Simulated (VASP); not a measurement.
Wanted: the native input for a VASP 6.6.1 run.

- Task: single point
- Functional: r2SCAN
- Potentials or basis: VASP PAW PBE potentials, release 64 (Mn_pv)
- Cutoff: 520 eV
- k mesh: 9 × 9 × 13
- Occupations: fermi-dirac, width 0.05 eV
- Spin: collinear spin, ferromagnetic start
- Starting moments: [3.728, 3.741, 3.741] μB
- Dipole correction: no
- Further INCAR settings: ALGO = Normal; EDIFF = 1e-06; NBANDS = 30

The system is Mn.

```
Mn
1.0
     4.63046    0.00000    0.00000
    -2.31523    4.01009    0.00000
     0.00000    0.00000    2.79706
Mn
3
Direct
  0.00000 0.00000 0.00000
  0.33333 0.66667 0.50000
  0.66667 0.33333 0.50000
```

This isn't the form of Mn at room conditions, which is a 58-atom cubic cell.

The input as run:

POSCAR

```
Mn
1.0
    4.6304584037      0.0000000000      0.0000000000
   -2.3152292018      4.0100946088      0.0000000000
    0.0000000000      0.0000000000      2.7970645473
Mn
3
Direct
    0.0000000000      0.0000000000      0.0000000000
    0.3333333333      0.6666666667      0.5000000000
    0.6666666667      0.3333333333      0.5000000000
```

INCAR.step1

```
PREC     = Accurate       # precision mode
ENCUT    = 520            # plane-wave cutoff, eV
ISMEAR   = -1             # smearing method
SIGMA    = 0.05           # smearing width, eV
LREAL    = False          # projectors in reciprocal space
LASPH    = True           # aspherical terms in the spheres
NELM     = 150            # most SCF steps
ISPIN    = 2              # spin polarisation
MAGMOM   = 3.728 3.741 3.741 # initial moments
LMAXMIX  = 4              # l up to which the mixer works
NBANDS   = 30             # bands
GGA      = PE             # functional
ALGO     = Normal         # electronic algorithm
EDIFF    = 1E-4           # SCF threshold, eV
LWAVE    = True           # write WAVECAR
LCHARG   = False          # write CHGCAR
```

INCAR.step2

```
PREC     = Accurate       # precision mode
ENCUT    = 520            # plane-wave cutoff, eV
EDIFF    = 1E-6           # SCF threshold, eV
ISMEAR   = -1             # smearing method
SIGMA    = 0.05           # smearing width, eV
LREAL    = False          # projectors in reciprocal space
LASPH    = True           # aspherical terms in the spheres
NELM     = 150            # most SCF steps
ALGO     = Normal         # electronic algorithm
ISIF     = 2              # what is computed and relaxed
LWAVE    = False          # write WAVECAR
LCHARG   = True           # write CHGCAR
ISPIN    = 2              # spin polarisation
MAGMOM   = 3.728 3.741 3.741 # initial moments
LORBIT   = 11             # projections on sites
LMAXMIX  = 4              # l up to which the mixer works
METAGGA  = R2SCAN         # meta-GGA
LMIXTAU  = True         
LELF     = True           # ELF
LVHAR    = True         
NBANDS   = 30             # bands
ISTART   = 1
```

KPOINTS

```
regular mesh
0
Gamma
  9 9 13
```

Potentials or basis: VASP PAW PBE potentials, release 64 (Mn_pv).

Launch:

```bash
$ cat potpaw_PBE.64/Mn_pv/POTCAR > POTCAR
$ cp INCAR.step1 INCAR
$ mpirun -np 1 vasp_std > vasp.out
$ cp INCAR.step2 INCAR
$ mpirun -np 1 vasp_std > vasp.out
```

It gave:

The pressure is -6.3 GPa, the net moment is 11.87 μB per cell and the site moments are Mn +3.92 μB. The valence electrons inside the program's atomic spheres are Mn 11.39, 11.45 (each value once).

Caveat: the cell stands under tension; the PAW data sets were made with another functional, which shifts forces and pressure a little.

Run time: 7.6 min on 1 thread of AMD EPYC 9R45 96-Core Processor (Zen 5), with other jobs on the host, peak memory 0.29 GiB.
